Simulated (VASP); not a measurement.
# Rb (P-1) in VASP: a series of runs

Runs on Rb. Level: LDA. Tasks: single point.

Program: VASP 6.6.1. These are calculated values, not measurements. Logs are shortened: lines on timing, memory, paths and dates and some standing lists are left out, and cuts for length are marked.

### 1 The cell of the first run

The typed cell holds 2 atoms: a = 5.123 Å, b = 5.175 Å, c = 8.453 Å, α = 89.75°, β = 85.69°, γ = 120.51°.

### 2 Single point, LDA

INCAR

```
SYSTEM = Rb
PREC = Accurate ; ENCUT = 500
EDIFF = 1E-6 ; ISMEAR = -1
SIGMA = 0.1 ; LREAL = .FALSE.
LASPH = .TRUE. ; NELM = 120
ALGO = Normal ; ISIF = 2
LWAVE = .FALSE. ; LCHARG = .TRUE.
LELF = .TRUE. ; LVHAR = .TRUE.
NBANDS = 16 ; GGA_COMPAT = .FALSE.
```

KPOINTS

```
regular mesh
0
G
  4 4 2
  0 0 0
```

POSCAR

```
Rb
1.0
    2.5247600000     -4.4540600000      0.1927600000
    2.5806900000      4.4860000000      0.0108000000
    0.3387600000     -0.1729200000      8.4439700000
Rb
2
Direct
    0.8667300000      0.2002600000      0.7367000000
    0.1512100000      0.8191200000      0.2665300000
```

Potentials or basis: VASP PAW LDA potentials, release 64 (Rb_sv).

Run with:

```sh
cat potpaw_LDA.64/Rb_sv/POTCAR > POTCAR
mpirun -np 1 vasp_std > vasp.out
```

OUTCAR:

```text
SYSTEM = Rb
   PREC = Accurate
   ENCUT = 500
   EDIFF = 1E-6
   ISMEAR = -1
   LREAL = .FALSE.
   LASPH = .TRUE.
   NELM = 120
   ISIF = 2

 ion  position               nearest neighbor table
   1  0.867  0.200  0.737-   2 4.74   2 4.89   2 5.24   2 5.30   2 5.37   2 5.47
   2  0.151  0.819  0.267-   1 4.74   1 4.89   1 5.24   1 5.30   1 5.37   1 5.47

  LATTYP: Found a triclinic cell.
 ALAT       =     5.1096062999
 B/A-ratio  =     2.4968888682
 C/A-ratio  =     1.0128671756
 COS(alpha) =     0.0007204073
 COS(beta)  =     0.5037459584
 COS(gamma) =     0.6494648488

  Lattice vectors:

 A1 = (  -5.1054500000,  -0.0319400000,  -0.2035600000)
 A2 = (  -7.9689700000,   4.5950400000,  -8.8402900000)
 A3 = (  -2.5806900000,  -4.4860000000,  -0.0108000000)

Analysis of symmetry for initial positions (statically):
=====================================================================
 Subroutine PRICEL returns:
 Original cell was already a primitive cell.

 Routine SETGRP: Setting up the symmetry group for a
 triclinic supercell.

 Subroutine GETGRP returns: Found  2 space group operations
 (whereof  1 operations were pure point group operations)
 out of a pool of  2 trial point group operations.

The static configuration has the point symmetry C_1 .
 The point group associated with its full space group is S_2 .

Analysis of symmetry for dynamics (positions and initial velocities):
=====================================================================
 Subroutine PRICEL returns:
 Original cell was already a primitive cell.

 Routine SETGRP: Setting up the symmetry group for a
 triclinic supercell.

 Subroutine GETGRP returns: Found  2 space group operations
 (whereof  1 operations were pure point group operations)
 out of a pool of  2 trial point group operations.

The dynamic configuration has the point symmetry C_1 .
 The point group associated with its full space group is S_2 .

 Subroutine INISYM returns: Found  2 space group operations
 (whereof  1 operations are pure point group operations),
 and found     1 'primitive' translations

----------------------------------------------------------------------------------------

                                     Primitive cell

  volume of cell :     192.3061

  direct lattice vectors                    reciprocal lattice vectors
     2.524760000 -4.454060000  0.192760000     0.196985509 -0.113296506 -0.010222922
     2.580690000  4.486000000  0.010800000     0.195400016  0.110520141 -0.005575880
     0.338760000 -0.172920000  8.443970000    -0.004746730  0.002444989  0.118668208
[... 79 lines left out ...]
   EDIFF  = 0.1E-05   stopping-criterion for ELM
   LREAL  =      F    real-space projection
   EDIFFG = 0.1E-04   stopping-criterion for IOM
   NSW    =      0    number of steps for IOM
   IBRION =     -1    ionic relax: 0-MD 1-quasi-New 2-CG
   NFREE  =      0    steps in history (QN), initial steepest desc. (CG)
   ISIF   =      2    stress and relaxation
   ISYM   =      2    0-nonsym 1-usesym 2-fastsym
   POTIM  = 0.5000    time-step for ionic-motion
   TEBEG  =    0.0;   TEEND  =   0.0 temperature during run
   PSTRESS=    0.0 pullay stress
   NELECT =      18.0000    total number of electrons
   NUPDOWN=      -1.0000    fix difference up-down
   EMIN   =  10.00;   EMAX   =-10.00  energy-range for DOS
   EFERMI =   0.00;   METHOD = LEGACY
   ISMEAR =    -1;   SIGMA  =   0.10  broadening in eV -4-tet -1-fermi 0-gaus
   EFERMI_NEDOS =   21; number of points for ismear=-14 and -15
   IALGO  =     38    algorithm
   IMIX   =      4    mixing-type and parameters
     AMIX     =   0.40;   BMIX     =  1.00
     AMIX_MAG =   1.60;   BMIX_MAG =  1.00
  volume/ion in A,a.u.               =      96.15       648.87
  Fermi-wavevector in a.u.,A,eV,Ry     =   0.743307  1.404646  7.517282  0.552505
  Thomas-Fermi vector in A             =   1.838391
   LORBIT       =      0    0 simple, 1 ext, 2 COOP (PROOUT), +10 PAW based schemes
   GGA     = CA    functional components
   LHFCALC =     F    Hartree Fock is set to
   AEXX    =    0.0000 exact exchange contribution
   IVDW    =     0    specifies the selected vdW correction
   LEPSILON=     F    determine dielectric tensor
   LRPA    =     F    only Hartree local field effects (RPA)
 non-spin polarized calculation
  energy-cutoff  :      500.00
  volume of cell :      192.31
 maximum number of plane-waves:      4904
 NGX is ok and might be reduce to    40

 number of electron      18.0000000 magnetization

 Free energy of the ion-electron system (eV)
  ---------------------------------------------------
  ext. energy  EPLUGINS =         0.00000000
  ---------------------------------------------------
  free energy    TOTEN  =        -2.06889118 eV

  energy without entropy =       -2.00175407  energy(sigma->0) =       -2.03532263

 E-fermi :  -0.2595     XC(G=0):  -5.5313

 val. band max:       -0.2688548587   @ k =   0.0000   0.5000  -0.0000
 cond. band min:      -0.2307947777   @ k =   0.0000   0.0000   0.0000
 fundamental gap:      0.0380600810
 Fermi energy:        -0.2594651070

 k-point     1 :       0.0000    0.0000    0.0000
  band No.  band energies     occupation
      1     -29.1432      2.00000
      2     -29.1394      2.00000
      3     -13.3353      2.00000
      4     -13.2654      2.00000
      5     -13.2555      2.00000
      6     -13.2512      2.00000
[... 357 lines left out ...]
      3     -13.3303      2.00000
      4     -13.3285      2.00000
      5     -13.2778      2.00000
      6     -13.2709      2.00000
[... 8 lines left out ...]
     15       3.4499      0.00000
     16       3.4673      0.00000

------------------------ aborting loop because EDIFF is reached ----------------------------------------

  FORCE on cell =-STRESS in cart. coord.  units (eV):
  Direction    XX          YY          ZZ          XY          YZ          ZX
  --------------------------------------------------------------------------------------
  -------------------------------------------------------------------------------------
  Total       -0.4598245     -0.4754229     -0.7598639      0.0151405      0.0062715     -0.0593049
  in kB       -3.8309773     -3.9609340     -6.3307232      0.1261411      0.0522500     -0.4940927
  external PRESSURE =      -4.7075448 kB  Pullay stress =       0.0000000 kB

 VOLUME and BASIS-vectors are now :
 -----------------------------------------------------------------------------
  energy-cutoff  :      500.00
  volume of cell :      192.31
      direct lattice vectors                 reciprocal lattice vectors
     2.524760000 -4.454060000  0.192760000     0.196985509 -0.113296506 -0.010222922
     2.580690000  4.486000000  0.010800000     0.195400016  0.110520141 -0.005575880
     0.338760000 -0.172920000  8.443970000    -0.004746730  0.002444989  0.118668208

 POSITION                                       TOTAL-FORCE (eV/Angst)
 -----------------------------------------------------------------------------------
      2.95466     -3.08949      6.38991        -0.012321     -0.002726      0.053194
      2.58595      2.95499      2.28857         0.012321      0.002726     -0.053194
 -----------------------------------------------------------------------------------
    total drift:                               -0.000000      0.000000     -0.000001

  FREE ENERGIE OF THE ION-ELECTRON SYSTEM (eV)
  ---------------------------------------------------
  free  energy   TOTEN  =        -2.0688911777 eV

  energy  without entropy=       -2.0017540728  energy(sigma->0) =       -2.03532263
```

Wall time 68 s (1 thread of Intel Xeon (Emerald Rapids), shared host); peak memory 0.25 GiB.

What came out:

- Free energy: -2.0689 eV
- Pressure: -0.5 GPa
- Largest force: 0.055 eV/Å
- Band gap on the k mesh: zero (bands 9 and 10 overlap by 1.51 eV)

Forces in eV/Å, atoms in the order of the input:
```
Rb  -0.012 -0.003  0.053
Rb   0.012  0.003 -0.053
```

Levels at points of the mesh, in eV from the Fermi level:
```
           k point  band 7  band 8  band 9  band 10  band 11  band 12
(0.00, 0.00, 0.00)  -12.99  -12.98   -1.97     0.03     0.63     3.20
(0.50, 0.00, 0.00)  -13.00  -13.00   -0.04     0.35     1.19     1.50
(0.00, 0.50, 0.00)  -13.01  -13.00   -0.01     0.23     1.29     1.61
(0.50, 0.50, 0.00)  -13.01  -13.00   -0.06     0.26     1.25     1.56
(0.00, 0.00, 0.50)  -12.99  -12.99   -1.41    -1.25     2.03     2.37
(0.50, 0.00, 0.50)  -13.01  -13.00    0.22     0.54     0.71     1.03
(0.00, 0.50, 0.50)  -13.00  -13.00    0.24     0.38     0.80     0.98
(0.50, 0.50, 0.50)  -13.00  -13.00    0.26     0.36     0.78     0.93
```

Caveat: the k points lie up to 0.37 Å⁻¹ apart, too coarse for converged energies and pressures of a metal.

### 3 Single point, LDA

INCAR

```
SYSTEM = Rb
PREC = Accurate ; ENCUT = 500
EDIFF = 1E-6 ; ISMEAR = -1
SIGMA = 0.1 ; LREAL = .False.
LASPH = .True. ; NELM = 120
ALGO = Normal ; ISIF = 2
LWAVE = .False. ; LCHARG = .False.
GGA = CA ; NBANDS = 16
GGA_COMPAT = .False.
```

KPOINTS

```
Automatic mesh
0
Gamma
  4 4 2
  0 0 0
```

POSCAR is that of step 2.

Potentials or basis: VASP PAW LDA potentials, release 64 (Rb_sv).

Run with:

```sh
cat potpaw_LDA.64/Rb_sv/POTCAR > POTCAR
mpirun -np 1 vasp_std > vasp.out
```

OUTCAR:

```text
SYSTEM = Rb
   PREC = Accurate
   ENCUT = 500
   EDIFF = 1E-6
   ISMEAR = -1
   LREAL = .False.
   LASPH = .True.
   NELM = 120
   ISIF = 2
   GGA = CA

 ion  position               nearest neighbor table
   1  0.867  0.200  0.737-   2 4.74   2 4.89   2 5.24   2 5.30   2 5.37   2 5.47
   2  0.151  0.819  0.267-   1 4.74   1 4.89   1 5.24   1 5.30   1 5.37   1 5.47

  LATTYP: Found a triclinic cell.
 ALAT       =     5.1096062999
 B/A-ratio  =     2.4968888682
 C/A-ratio  =     1.0128671756
[... 569 lines left out ...]

  FORCE on cell =-STRESS in cart. coord.  units (eV):
  Direction    XX          YY          ZZ          XY          YZ          ZX
  --------------------------------------------------------------------------------------
  -------------------------------------------------------------------------------------
  Total       -0.4598245     -0.4754229     -0.7598639      0.0151405      0.0062715     -0.0593049
  in kB       -3.8309773     -3.9609340     -6.3307232      0.1261411      0.0522500     -0.4940927
  external PRESSURE =      -4.7075448 kB  Pullay stress =       0.0000000 kB

 VOLUME and BASIS-vectors are now :
 -----------------------------------------------------------------------------
  energy-cutoff  :      500.00
  volume of cell :      192.31
      direct lattice vectors                 reciprocal lattice vectors
     2.524760000 -4.454060000  0.192760000     0.196985509 -0.113296506 -0.010222922
     2.580690000  4.486000000  0.010800000     0.195400016  0.110520141 -0.005575880
     0.338760000 -0.172920000  8.443970000    -0.004746730  0.002444989  0.118668208

 POSITION                                       TOTAL-FORCE (eV/Angst)
 -----------------------------------------------------------------------------------
      2.95466     -3.08949      6.38991        -0.012321     -0.002726      0.053194
      2.58595      2.95499      2.28857         0.012321      0.002726     -0.053194
 -----------------------------------------------------------------------------------
    total drift:                               -0.000000      0.000000     -0.000001

  FREE ENERGIE OF THE ION-ELECTRON SYSTEM (eV)
  ---------------------------------------------------
  free  energy   TOTEN  =        -2.0688911777 eV

  energy  without entropy=       -2.0017540728  energy(sigma->0) =       -2.03532263
```

OSZICAR:

```text
N       E                     dE             d eps       ncg     rms          rms(c)
DAV:   1     0.110493594447E+03    0.11049E+03   -0.67095E+03   640   0.822E+02
DAV:   2     0.107101677076E+02   -0.99783E+02   -0.96924E+02   800   0.179E+02
DAV:   3    -0.797213753557E+00   -0.11507E+02   -0.11460E+02   928   0.575E+01
DAV:   4    -0.206147718220E+01   -0.12643E+01   -0.12638E+01  1136   0.138E+01
DAV:   5    -0.207101155020E+01   -0.95344E-02   -0.95341E-02   912   0.138E+00    0.157E+00
DAV:   6    -0.206902520264E+01    0.19863E-02   -0.11095E-02   912   0.446E-01    0.923E-01
DAV:   7    -0.206877814767E+01    0.24705E-03   -0.76745E-03   824   0.370E-01    0.775E-02
DAV:   8    -0.206886259615E+01   -0.84448E-04   -0.31391E-04   952   0.105E-01    0.278E-02
DAV:   9    -0.206888677572E+01   -0.24180E-04   -0.51719E-05   904   0.456E-02    0.103E-02
DAV:  10    -0.206889084673E+01   -0.40710E-05   -0.16619E-05   816   0.231E-02    0.296E-03
DAV:  11    -0.206889117769E+01   -0.33096E-06   -0.12118E-06   648   0.588E-03
   1 F= -.20688912E+01 E0= -.20353226E+01  d E =-.671371E-01
```

Run time: 95 s. Hardware: 1 thread of Intel Xeon 8481C, shared host; peak memory 0.25 GiB.

What came out:

| Quantity | Value |
| --- | --- |
| Free energy | -2.0689 eV |
| Pressure | -0.5 GPa |
| Largest force | 0.055 eV/Å |
| Band gap on the k mesh | zero (bands 9 and 10 overlap by 1.51 eV) |

Forces in eV/Å, atoms in the order of the input:
```
Rb  -0.012 -0.003  0.053
Rb   0.012  0.003 -0.053
```

Caveat: the k points lie up to 0.37 Å⁻¹ apart, too coarse for converged energies and pressures of a metal.

The gap in the log of VASP goes by the Fermi energy; the results here count the filled bands.